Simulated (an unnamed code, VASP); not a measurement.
Two plane-wave programs on NbC

File POSCAR:

```
NbC
1.0
    0.0000000000      2.2000000000      2.2000000000
    2.2000000000      0.0000000000      2.2000000000
    2.2000000000      2.2000000000      0.0000000000
Nb C
1 1
Direct
    0.0000000000      0.0000000000      0.0000000000
    0.5000000000      0.5000000000      0.5000000000
```

INCAR.step1

```
PREC     = Accurate       # precision mode
ENCUT    = 580            # plane-wave cutoff, eV
EDIFF    = 1E-5           # SCF threshold, eV
ISMEAR   = 0              # smearing method
SIGMA    = 0.05           # smearing width, eV
LREAL    = F              # projectors in reciprocal space
LASPH    = T              # aspherical terms in the spheres
NELM     = 120            # most SCF steps
ALGO     = Normal         # electronic algorithm
ISIF     = 2              # what is computed and relaxed
LWAVE    = T              # write WAVECAR
LCHARG   = F              # write CHGCAR
NBANDS   = 16             # bands
GGA      = PE             # functional
GGA_COMPAT= F            
KPAR     = 4
```

Contents of INCAR.step2:

```
PREC     = Accurate       # precision mode
ENCUT    = 580            # plane-wave cutoff, eV
EDIFF    = 1E-6           # SCF threshold, eV
ISMEAR   = 0              # smearing method
SIGMA    = 0.05           # smearing width, eV
LREAL    = F              # projectors in reciprocal space
LASPH    = T              # aspherical terms in the spheres
NELM     = 120            # most SCF steps
ALGO     = Normal         # electronic algorithm
ISIF     = 2              # what is computed and relaxed
LWAVE    = F              # write WAVECAR
LCHARG   = F              # write CHGCAR
METAGGA  = R2SCAN         # meta-GGA
LHFCALC  = T              # exact exchange
AEXX     = 0.15           # exact-exchange fraction
LMIXTAU  = T            
PRECFOCK = Normal       
NBANDS   = 16             # bands
ISTART   = 1            
GGA_COMPAT= F            
KPAR     = 4
```

File KPOINTS:

```
regular mesh
0
Gamma
  8 8 8
```

Input for the unnamed code:

```yaml
crystal:
  lattice:
    - [0.0, 2.2, 2.2]
    - [2.2, 0.0, 2.2]
    - [2.2, 2.2, 0.0]
  atoms:
    - { symbol: Nb, position: [0.0, 0.0, 0.0] }
    - { symbol: C, position: [0.5, 0.5, 0.5] }
basis:
  ecutwfc: 500
  ecutrho_ratio: 4
kpoints:
  mp_grid: { grid: [8, 8, 8] }
hamiltonian:
  xc: { exchange: r2scan, correlation: r2scan, exx: { coeff: 0.15 } }
scf:
  occupations: { method: gaussian, width: 0.05 }
  n_extra_bands: 9
output:
  forces: true
  stress: true
  eigenvalues: true
  populations: true
  dos: { projected: true, de: 0.02 }
  write_density: true
  write_potential: true
  elf: true
  volumetric_format: npy
```

Alike in both runs: task single point; functional r2SCAN-based global hybrid with a share of 0.15 of exact exchange; k mesh 8 × 8 × 8; occupations gaussian, width 0.05 eV; no spin polarisation.

|  | VASP | unnamed code |
| --- | --- | --- |
| version | VASP 6.6.1 | unnamed code |
| potentials or method | VASP PAW PBE potentials, release 64 (Nb_sv, C) | scalar-relativistic, plane waves, PAW |
| plane-wave cutoff (eV) | 580 | 500 |
| valence electrons in the cell | 17 | 17 |

|  | VASP | unnamed code | unnamed code less VASP |
| --- | --- | --- | --- |
| gap on the k mesh at the Fermi level (eV) | none | none | - |
| pressure (GPa) | 15.1 | 15.6 | +0.52 |

VASP's potentials were made for PBE, not for r2SCAN-based global hybrid. A gap of «none» marks a metal or a gap that the smearing closes. The unnamed code's warnings: filled band counts differ across k points, stress exchange threshold loose, stress scf threshold loose.

Run times:

- unnamed code: 14 s of wall time on 4 threads of an Arm Neoverse V1, started by `dft run input.yaml --threads 4 --pin off --max-ram 8192MiB --backend cpu --events-out ev --progress --plain --runs-dir out`.

Each run was timed once on a host shared with other jobs, which can slow it. A time includes anything else that the run computed. The unnamed code was a development build. These times show the scale of the cost.
